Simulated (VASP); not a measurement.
# Rb2O3 (I-43d) in VASP: relaxation of cell and atoms with LDA

Aim: the relaxation of cell and atoms of Rb2O3 with LDA.

Everything below comes from runs of VASP 6.6.1. Logs are shortened: lines on timing, memory, paths and dates and some standing lists are left out, and cuts for length are marked.

## Step 1: The cell of the first run

Symmetry: I-43d, No. 220, cubic system. Conventional cell: a = 9.288 Å, b = 9.288 Å, c = 9.288 Å, α = 90.00°, β = 90.00°, γ = 90.00°. Within 3.8 Å of Rb (site symmetry 3) lie 9 O at 2.87 to 3.15 Å and 3 Rb at 3.78 Å. O (site symmetry 2) has 1 O at 1.32 Å within 1.8 Å.

## Step 2: Relaxation of cell and atoms, LDA

Input file INCAR:

```
SYSTEM = Rb2O3
ALGO = Normal
EDIFF = 1E-6
EDIFFG = -0.05
ENCUT = 600
GGA = CA
IBRION = 2
ISIF = 3
ISMEAR = 0
LASPH = .True.
LCHARG = .False.
LREAL = Auto
LWAVE = .False.
NELM = 100
NSW = 100
PREC = Accurate
SIGMA = 0.1
```

Input file KPOINTS:

```
k-points
0
Gamma
  4 4 4
  0 0 0
```

Input file POSCAR:

```
Rb2O3
1.0
   -4.6442000000      4.6442000000      4.6442000000
    4.6442000000     -4.6442000000      4.6442000000
    4.6442000000      4.6442000000     -4.6442000000
Rb O
8 12
Direct
    0.8924600000      0.8924600000      0.8924600000
    0.1075400000      0.5000000000      0.0000000000
    0.5000000000      0.0000000000      0.6075400000
    0.0000000000      0.1075400000      0.5000000000
    0.6075400000      0.5000000000      0.0000000000
    0.3924600000      0.3924600000      0.3924600000
    0.0000000000      0.6075400000      0.5000000000
    0.5000000000      0.0000000000      0.1075400000
    0.2500000000      0.1959000000      0.9459000000
    0.8041000000      0.2500000000      0.0541000000
    0.7500000000      0.3041000000      0.5541000000
    0.6959000000      0.7500000000      0.4459000000
    0.9459000000      0.2500000000      0.1959000000
    0.0541000000      0.8041000000      0.2500000000
    0.5541000000      0.7500000000      0.3041000000
    0.4459000000      0.6959000000      0.7500000000
    0.7500000000      0.4459000000      0.6959000000
    0.1959000000      0.9459000000      0.2500000000
    0.2500000000      0.0541000000      0.8041000000
    0.3041000000      0.5541000000      0.7500000000
```

Potentials or basis: VASP PAW LDA potentials, release 64 (Rb_sv, O).

Launch:

```console
$ cat potpaw_LDA.64/Rb_sv/POTCAR potpaw_LDA.64/O/POTCAR > POTCAR
$ mpirun -np 1 vasp_std > vasp.out
```

OUTCAR:

```text
SYSTEM = Rb2O3
   EDIFF = 1E-6
   EDIFFG = -0.05
   ENCUT = 600
   GGA = CA
   IBRION = 2
   ISIF = 3
   ISMEAR = 0
   LASPH = .True.
   LREAL = Auto
   NELM = 100
   NSW = 100
   PREC = Accurate

 ion  position               nearest neighbor table
   1  0.892  0.892  0.892-   9 2.87  13 2.87  18 2.87  16 3.00  17 3.00  12 3.00  14 3.15  10 3.15
                            19 3.15   5 3.78   7 3.78   3 3.78   6 4.02   6 4.02   4 4.26   2 4.26
   2  0.108  0.500  0.000-  10 2.87  14 2.87  17 2.87  15 3.00   9 3.00  20 3.00  11 3.15  18 3.15
                            13 3.15   8 3.78   6 3.78   4 3.78   5 4.02   5 4.02   3 4.26   7 4.26
   3  0.500  0.000  0.608-  11 2.87  15 2.87  18 2.87  16 3.00  10 3.00  19 3.00  17 3.15  12 3.15
                            14 3.15   7 3.78   1 3.78   5 3.78   8 4.02   8 4.02   4 4.26   2 4.26
   4  0.000  0.108  0.500-  12 2.87  14 2.87  19 2.87  11 3.00  13 3.00  20 3.00  18 3.15   9 3.15
                            15 3.15   6 3.78   2 3.78   8 3.78   7 4.02   7 4.02   5 4.26   1 4.26
   5  0.608  0.500  0.000-   9 2.87  15 2.87  20 2.87  10 3.00  17 3.00  14 3.00  12 3.15  19 3.15
                            16 3.15   1 3.78   7 3.78   3 3.78   2 4.02   2 4.02   8 4.26   6 4.26
   6  0.392  0.392  0.392-  12 2.87  16 2.87  17 2.87   9 3.00  13 3.00  18 3.00  20 3.15  11 3.15
                            15 3.15   4 3.78   8 3.78   2 3.78   1 4.02   1 4.02   3 4.26   3 4.26
   7  0.000  0.608  0.500-  11 2.87  13 2.87  20 2.87  14 3.00  19 3.00  12 3.00  17 3.15  10 3.15
                            16 3.15   3 3.78   1 3.78   5 3.78   4 4.02   4 4.02   2 4.26   2 4.26
   8  0.500  0.000  0.108-  10 2.87  16 2.87  19 2.87  11 3.00  18 3.00  15 3.00   9 3.15  13 3.15
                            20 3.15   2 3.78   4 3.78   6 3.78   3 4.02   3 4.02   7 4.26   1 4.26
   9  0.250  0.196  0.946-  19 1.32   5 2.87   1 2.87   6 3.00   2 3.00   8 3.15   4 3.15
  10  0.804  0.250  0.054-  13 1.32   8 2.87   2 2.87   3 3.00   5 3.00   1 3.15   7 3.15
  11  0.750  0.304  0.554-  17 1.32   7 2.87   3 2.87   8 3.00   4 3.00   6 3.15   2 3.15
  12  0.696  0.750  0.446-  15 1.32   6 2.87   4 2.87   7 3.00   1 3.00   5 3.15   3 3.15
  13  0.946  0.250  0.196-  10 1.32   7 2.87   1 2.87   4 3.00   6 3.00   8 3.15   2 3.15
  14  0.054  0.804  0.250-  18 1.32   4 2.87   2 2.87   7 3.00   5 3.00   1 3.15   3 3.15
  15  0.554  0.750  0.304-  12 1.32   5 2.87   3 2.87   8 3.00   2 3.00   4 3.15   6 3.15
  16  0.446  0.696  0.750-  20 1.32   8 2.87   6 2.87   3 3.00   1 3.00   5 3.15   7 3.15
  17  0.750  0.446  0.696-  11 1.32   6 2.87   2 2.87   1 3.00   5 3.00   7 3.15   3 3.15
  18  0.196  0.946  0.250-  14 1.32   3 2.87   1 2.87   8 3.00   6 3.00   4 3.15   2 3.15
  19  0.250  0.054  0.804-   9 1.32   8 2.87   4 2.87   3 3.00   7 3.00   5 3.15   1 3.15
  20  0.304  0.554  0.750-  16 1.32   7 2.87   5 2.87   4 3.00   2 3.00   6 3.15   8 3.15

  LATTYP: Found a body centered cubic cell.
 ALAT       =     9.2884000000

  Lattice vectors:

 A1 = (  -4.6442000000,   4.6442000000,   4.6442000000)
 A2 = (   4.6442000000,  -4.6442000000,   4.6442000000)
 A3 = (   4.6442000000,   4.6442000000,  -4.6442000000)

Analysis of symmetry for initial positions (statically):
=====================================================================
 Subroutine PRICEL returns:
 Original cell was already a primitive cell.

 Routine SETGRP: Setting up the symmetry group for a
 body centered cubic supercell.

 Subroutine GETGRP returns: Found 24 space group operations
 (whereof  3 operations were pure point group operations)
 out of a pool of 48 trial point group operations.

The static configuration has the point symmetry C_3 .
 The point group associated with its full space group is T_d .

Analysis of symmetry for dynamics (positions and initial velocities):
=====================================================================
 Subroutine PRICEL returns:
 Original cell was already a primitive cell.

 Routine SETGRP: Setting up the symmetry group for a
 body centered cubic supercell.

 Subroutine GETGRP returns: Found 24 space group operations
 (whereof  3 operations were pure point group operations)
 out of a pool of 48 trial point group operations.

The dynamic configuration has the point symmetry C_3 .
 The point group associated with its full space group is T_d .

 Subroutine INISYM returns: Found 24 space group operations
 (whereof  3 operations are pure point group operations),
 and found     1 'primitive' translations

----------------------------------------------------------------------------------------

                                     Primitive cell

  volume of cell :     400.6755

  direct lattice vectors                    reciprocal lattice vectors
    -4.644200000  4.644200000  4.644200000     0.000000000  0.107661169  0.107661169
     4.644200000 -4.644200000  4.644200000     0.107661169  0.000000000  0.107661169
     4.644200000  4.644200000 -4.644200000     0.107661169  0.107661169  0.000000000

  length of vectors
     8.043990361  8.043990361  8.043990361     0.152255885  0.152255885  0.152255885

  position of ions in fractional coordinates (direct lattice)
     0.892460000  0.892460000  0.892460000
     0.107540000  0.500000000  0.000000000
     0.500000000  0.000000000  0.607540000
     0.000000000  0.107540000  0.500000000
     0.607540000  0.500000000  0.000000000
     0.392460000  0.392460000  0.392460000
[... 75 lines left out ...]
   number of dos      NEDOS =    301   number of ions     NIONS =     20
   total plane-waves  NPLWV = 262144
   dimension x,y,z NGX =    64 NGY =   64 NGZ =   64
   dimension x,y,z NGXF=   128 NGYF=  128 NGZF=  128
   ions per type =               8  12
   NGX,Y,Z   is equivalent  to a cutoff of  13.23, 13.23, 13.23 a.u.
   NGXF,Y,Z  is equivalent  to a cutoff of  26.45, 26.45, 26.45 a.u.
 SYSTEM =  Rb2O3
   PREC   = accura    normal or accurate (medium, high low for compatibility)
   ISTART =      0    job   : 0-new  1-cont  2-samecut
   ICHARG =      2    charge: 1-file 2-atom 10-const
   ISPIN  =      1    spin polarized calculation?
   LNONCOLLINEAR =      F non collinear calculations
   LSORBIT =      F    spin-orbit coupling
   LASPH  =      T    aspherical Exc in radial PAW
   ENCUT  =  600.0 eV  44.10 Ry    6.64 a.u.  16.07 16.07 16.07*2*pi/ulx,y,z
   NELM   =    100;   NELMIN=  2; NELMDL= -5     # of ELM steps
   EDIFF  = 0.1E-05   stopping-criterion for ELM
   LREAL  =      T    real-space projection
   EDIFFG = -.5E-01   stopping-criterion for IOM
   NSW    =    100    number of steps for IOM
   IBRION =      2    ionic relax: 0-MD 1-quasi-New 2-CG
   NFREE  =      1    steps in history (QN), initial steepest desc. (CG)
   ISIF   =      3    stress and relaxation
   ISYM   =      2    0-nonsym 1-usesym 2-fastsym
   POTIM  = 0.5000    time-step for ionic-motion
   TEBEG  =    0.0;   TEEND  =   0.0 temperature during run
   PSTRESS=    0.0 pullay stress
   NELECT =     144.0000    total number of electrons
   NUPDOWN=      -1.0000    fix difference up-down
   EMIN   =  10.00;   EMAX   =-10.00  energy-range for DOS
   EFERMI =   0.00;   METHOD = LEGACY
   ISMEAR =     0;   SIGMA  =   0.10  broadening in eV -4-tet -1-fermi 0-gaus
   EFERMI_NEDOS =   21; number of points for ismear=-14 and -15
   IALGO  =     38    algorithm
   IMIX   =      4    mixing-type and parameters
     AMIX     =   0.40;   BMIX     =  1.00
     AMIX_MAG =   1.60;   BMIX_MAG =  1.00
  volume/ion in A,a.u.               =      20.03       135.19
  Fermi-wavevector in a.u.,A,eV,Ry     =   1.163942  2.199532 18.432649  1.354761
  Thomas-Fermi vector in A             =   2.300486
   LORBIT       =      0    0 simple, 1 ext, 2 COOP (PROOUT), +10 PAW based schemes
   GGA     = CA    functional components
   LHFCALC =     F    Hartree Fock is set to
   AEXX    =    0.0000 exact exchange contribution
   IVDW    =     0    specifies the selected vdW correction
   LEPSILON=     F    determine dielectric tensor
   LRPA    =     F    only Hartree local field effects (RPA)
 conjugate gradient relaxation of ions
 non-spin polarized calculation
 Gauss-broadening in eV      SIGMA  =   0.10
  energy-cutoff  :      600.00
  volume of cell :      400.68
 maximum number of plane-waves:     13451
   NGX = 33   NGY = 33   NGZ = 33

--------------------------------------- Ionic step        1  -------------------------------------------

 number of electron     144.0000030 magnetization

 Free energy of the ion-electron system (eV)
  ---------------------------------------------------
  ext. energy  EPLUGINS =         0.00000000
  ---------------------------------------------------
  free energy    TOTEN  =       -94.69310858 eV

  energy without entropy =      -94.39213520  energy(sigma->0) =      -94.54262189

------------------------ aborting loop because EDIFF is reached ----------------------------------------

  FORCE on cell =-STRESS in cart. coord.  units (eV):
  Direction    XX          YY          ZZ          XY          YZ          ZX
  --------------------------------------------------------------------------------------
  -------------------------------------------------------------------------------------
  Total       -2.5938619     -2.5938619     -2.5938619     -0.0000000     -0.0000000     -0.0000000
  in kB      -10.3720525    -10.3720525    -10.3720525     -0.0000000     -0.0000000     -0.0000000
  external PRESSURE =     -10.3720525 kB  Pullay stress =       0.0000000 kB
[... 41 lines left out ...]
--------------------------------------- Ionic step        2  -------------------------------------------

 number of electron     144.0000045 magnetization

 E-fermi :  -0.3094     XC(G=0):  -9.2640

 val. band max:       -0.3116445236   @ k =   0.5000   0.0000   0.0000
 cond. band min:      -0.3081746672   @ k =   0.0000   0.0000   0.0000
 fundamental gap:      0.0034698564
 Fermi energy:        -0.3094301547

 k-point     1 :       0.0000    0.0000    0.0000
  band No.  band energies     occupation
      1     -25.3771      2.00000
      2     -25.2693      2.00000
      3     -25.2601      2.00000
      4     -25.2601      2.00000
      5     -25.2601      2.00000
      6     -25.2431      2.00000
[... 685 lines left out ...]
     83       5.3272      0.00000
     84       5.3272      0.00000
 [bands above 84 left out]

------------------------ aborting loop because EDIFF is reached ----------------------------------------

  FORCE on cell =-STRESS in cart. coord.  units (eV):
  Direction    XX          YY          ZZ          XY          YZ          ZX
  --------------------------------------------------------------------------------------
  -------------------------------------------------------------------------------------
  Total      -18.5754113    -18.5754113    -18.5754113      0.0000000      0.0000000     -0.0000000
  in kB      -75.6891622    -75.6891622    -75.6891622      0.0000000      0.0000000     -0.0000000
  external PRESSURE =     -75.6891622 kB  Pullay stress =       0.0000000 kB
[... 365 lines left out ...]
--------------------------------------- Ionic step        9  -------------------------------------------

 number of electron     143.9999953 magnetization

 Free energy of the ion-electron system (eV)
  ---------------------------------------------------
  ext. energy  EPLUGINS =         0.00000000
  ---------------------------------------------------
  free energy    TOTEN  =       -95.89885063 eV

  energy without entropy =      -95.64319828  energy(sigma->0) =      -95.77102446

 E-fermi :   0.9210     XC(G=0):  -9.7543

 val. band max:        0.9151627611   @ k =   0.2500   0.0000   0.0000
 cond. band min:       0.9449849720   @ k =   0.2500   0.0000   0.0000
 fundamental gap:      0.0298222109
 Fermi energy:         0.9209673453

 k-point     1 :       0.0000    0.0000    0.0000
  band No.  band energies     occupation
      1     -24.7630      2.00000
      2     -24.5533      2.00000
      3     -24.5448      2.00000
      4     -24.5448      2.00000
      5     -24.5448      2.00000
      6     -24.5239      2.00000
[... 685 lines left out ...]
     83       6.6702      0.00000
     84       6.6702      0.00000
 [bands above 84 left out]

------------------------ aborting loop because EDIFF is reached ----------------------------------------

  FORCE on cell =-STRESS in cart. coord.  units (eV):
  Direction    XX          YY          ZZ          XY          YZ          ZX
  --------------------------------------------------------------------------------------
  -------------------------------------------------------------------------------------
  Total       -0.1611499     -0.1611499     -0.1611499     -0.0000000      0.0000000      0.0000000
  in kB       -0.7352277     -0.7352277     -0.7352277     -0.0000000      0.0000000      0.0000000
  external PRESSURE =      -0.7352277 kB  Pullay stress =       0.0000000 kB
[... 35 lines left out ...]
  FREE ENERGIE OF THE ION-ELECTRON SYSTEM (eV)
  ---------------------------------------------------
  free  energy   TOTEN  =       -95.8988506338 eV

  energy  without entropy=      -95.6431982809  energy(sigma->0) =      -95.77102446

 reached required accuracy - stopping structural energy minimisation
```

Run time: 1.8 h. Hardware: 1 thread of Intel Xeon 8259CL, shared host; peak memory 0.56 GiB.

Results:

* Free energy: -95.8989 eV
* Relaxed volume: 17.56 Å³/atom
* Relaxed cell: a = 7.698 Å, b = 7.698 Å, c = 7.698 Å, α = 109.47°, β = 109.47°, γ = 109.47°
* Space group after relaxing (to 0.1 Å): I-43d (No. 220)
* Energy gained by relaxing: 60.3 meV/atom
* Ionic steps: 9
* Pressure after relaxing: -0.1 GPa
* Largest force after relaxing: 0.022 eV/Å
* Band gap on the k mesh: zero (bands 72 and 73 overlap by 0.08 eV)

Forces on the atoms (eV/Å):
```
Rb  -0.013 -0.013 -0.013
Rb  -0.013  0.013  0.013
Rb   0.013  0.013 -0.013
Rb   0.013 -0.013  0.013
Rb  -0.013  0.013  0.013
Rb  -0.013 -0.013 -0.013
Rb   0.013 -0.013  0.013
Rb   0.013  0.013 -0.013
O    0.001  0.000  0.000
O    0.000 -0.001  0.000
O   -0.001  0.000  0.000
O    0.000  0.001  0.000
O    0.000  0.001  0.000
O    0.000  0.000 -0.001
O    0.000 -0.001  0.000
O    0.000  0.000  0.001
O    0.001  0.000  0.000
O    0.000  0.000  0.001
O   -0.001  0.000  0.000
O    0.000  0.000 -0.001
```

The path:
| step | energy change (eV) | largest force (eV/Å) | pressure (GPa) | volume (Å³) |
| --- | --- | --- | --- | --- |
| 1 | 0.0000 | 2.7796 | -1.04 | 400.68 |
| 2 | 1.9508 | 3.8376 | -7.57 | 393.20 |
| 3 | -0.5700 | 0.1836 | -3.83 | 398.54 |
| 4 | -1.0262 | 0.1484 | -2.38 | 374.36 |
| 5 | -1.2005 | 0.1204 | -0.51 | 353.96 |
| 6 | -1.2044 | 0.1255 | -0.10 | 350.22 |
| 7 | -1.2044 | 0.1212 | -0.20 | 351.15 |
| 8 | -1.1956 | 0.3558 | 0.28 | 351.24 |
| 9 | -1.2057 | 0.0223 | -0.07 | 351.17 |

Final structure:
```xyz
20
Lattice="-4.4445 4.4445 4.4445 4.4445 -4.4445 4.4445 4.4445 4.4445 -4.4445" Properties=species:S:1:pos:R:3 pbc="T T T"
Rb    3.9723    3.9723    3.9723
Rb    1.7500   -1.7500    2.6944
Rb    0.4722    4.9167   -0.4722
Rb    2.6944    1.7500   -1.7500
Rb   -0.4722    0.4722    4.9167
Rb    1.7500    1.7500    1.7500
Rb    4.9167   -0.4722    0.4722
Rb   -1.7500    2.6944    1.7500
O     4.0220    4.4445   -2.2222
O    -2.2222    2.6447    4.4445
O     0.4225    4.4445    2.2222
O     2.2222    1.7998    4.4445
O    -2.2222    4.0220    4.4445
O     4.4445   -2.2222    2.6447
O     2.2222    0.4225    4.4445
O     4.4445    2.2222    1.7998
O     1.7998    4.4445    2.2222
O     4.4445   -2.2222    4.0220
O     2.6447    4.4445   -2.2222
O     4.4445    2.2222    0.4225
```

Levels at points of the mesh, in eV from the Fermi level:
```csv
k point,band 70,band 71,band 72,band 73,band 74,band 75,band 76,band 77
"(0.00, 0.00, 0.00)",-0.02,-0.02,-0.01,-0.01,-0.01,3.66,4.91,4.91
"(0.50, 0.00, 0.00)",-0.14,-0.03,-0.03,0.03,0.03,4.37,4.37,4.99
"(0.50, 0.50, 0.50)",-0.11,-0.09,-0.09,-0.09,-0.09,4.69,4.69,4.69
```

Caveat: the relaxation stopped at a loose force limit of 0.05 eV/Å, so its end isn't a converged minimum. Zero-point motion and thermal expansion aren't in these numbers.

The gap in the log of VASP goes by the Fermi energy; the results here count the filled bands.